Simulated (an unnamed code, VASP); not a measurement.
**Si16B in VASP and in the unnamed code**

File INCAR:

```
PREC = Accurate
ENCUT = 520
EDIFF = 1E-6
ISMEAR = -1
SIGMA = 0.02
LREAL = Auto
LASPH = True
NELM = 150
ALGO = Normal
ISIF = 2
LWAVE = False
LCHARG = False
ISPIN = 2
MAGMOM = 0 0 0 0 0 0 0 0 0 0 0 0 0 0 0 0 1
LORBIT = 11
GGA = PE
IVDW = 12
IBRION = 2
NSW = 45
EDIFFG = -0.08
KPAR = 2
```

The input KPOINTS:

```
Automatic mesh
0
Gamma
  2 2 2
```

Contents of POSCAR:

```
Si16B
1.0
    0.0000000000      5.4300000000      5.4300000000
    5.4300000000      0.0000000000      5.4300000000
    5.4300000000      5.4300000000      0.0000000000
Si B
16 1
Direct
    0.0000000000      0.0000000000      0.0000000000
    0.1250000000      0.1250000000      0.1250000000
    0.0000000000      0.0000000000      0.5000000000
    0.1250000000      0.1250000000      0.6250000000
    0.0000000000      0.5000000000      0.0000000000
    0.1250000000      0.6250000000      0.1250000000
    0.0000000000      0.5000000000      0.5000000000
    0.1250000000      0.6250000000      0.6250000000
    0.5000000000      0.0000000000      0.0000000000
    0.6250000000      0.1250000000      0.1250000000
    0.5000000000      0.0000000000      0.5000000000
    0.6250000000      0.1250000000      0.6250000000
    0.5000000000      0.5000000000      0.0000000000
    0.6250000000      0.6250000000      0.1250000000
    0.5000000000      0.5000000000      0.5000000000
    0.6250000000      0.6250000000      0.6250000000
    0.2382467000      0.7517707000      0.7670561000
```

Input for the unnamed code:

```yaml
crystal:
  lattice:
    - [0.0, 5.43, 5.43]
    - [5.43, 0.0, 5.43]
    - [5.43, 5.43, 0.0]
  atoms:
    - { symbol: Si, position: [0.0, 0.0, 0.0] }
    - { symbol: Si, position: [0.125, 0.125, 0.125] }
    - { symbol: Si, position: [0.0, 0.0, 0.5] }
    - { symbol: Si, position: [0.125, 0.125, 0.625] }
    - { symbol: Si, position: [0.0, 0.5, 0.0] }
    - { symbol: Si, position: [0.125, 0.625, 0.125] }
    - { symbol: Si, position: [0.0, 0.5, 0.5] }
    - { symbol: Si, position: [0.125, 0.625, 0.625] }
    - { symbol: Si, position: [0.5, 0.0, 0.0] }
    - { symbol: Si, position: [0.625, 0.125, 0.125] }
    - { symbol: Si, position: [0.5, 0.0, 0.5] }
    - { symbol: Si, position: [0.625, 0.125, 0.625] }
    - { symbol: Si, position: [0.5, 0.5, 0.0] }
    - { symbol: Si, position: [0.625, 0.625, 0.125] }
    - { symbol: Si, position: [0.5, 0.5, 0.5] }
    - { symbol: Si, position: [0.625, 0.625, 0.625] }
    - { symbol: B, position: [0.2382467, 0.7517707, 0.7670561], spin: 1.0 }
magnetization:
  spin_polarized: true
basis:
  ecutwfc: 420.0
kpoints:
  mp_grid: { grid: [2, 2, 2] }
hamiltonian:
  xc: pbe
  dispersion: d3bj
  pseudopotentials: { kind: paw, paw: { folder: soft_1 } }
scf:
  occupations: { method: fermi_dirac, width: 0.02 }
  lower_state_search: "off"
relax:
  f_tol: 0.08
  max_steps: 25
  adjacent_minimum: "off"
```

Alike in both runs: task relaxation of the atoms; functional PBE; dispersion D3(BJ); k mesh 2 × 2 × 2; occupations fermi-dirac, width 0.02 eV; collinear spin.

```csv
,VASP,unnamed code
version,VASP 6.6.1,unnamed code
potentials or method,"VASP PAW PBE potentials, release 64 (Si, B)","scalar-relativistic, plane waves, PAW"
plane-wave cutoff (eV),520,420
valence electrons in the cell,67,67
```

|  | VASP | unnamed code | unnamed code less VASP |
| --- | --- | --- | --- |
| net moment per atom (μB) | 0.00 | 0.00 | 0.000 |

The unnamed code's warnings: filled band counts differ across k points, seeded moment not kept.

The k mesh is coarse, so the values compare programs but aren't converged.

Run times:

|  | VASP | unnamed code |
| --- | --- | --- |
| wall time | not given | 74 s |
| run on | 4 cores (one MPI rank each) | 1 thread |
| processor | Intel Xeon Platinum 8488C (Sapphire Rapids) | Arm Neoverse V1 |
| launch command | `mpirun -np 4 vasp_std > vasp.out` | `dft run input.yaml --threads 1 --pin off --max-ram 3072MiB --backend cpu --events-out ev --progress --plain --runs-dir out` |

Each time is that of a single run on a shared host, so it is rough. The unnamed code's time covers its whole relaxation, of 4 steps. The unnamed code was a development build.
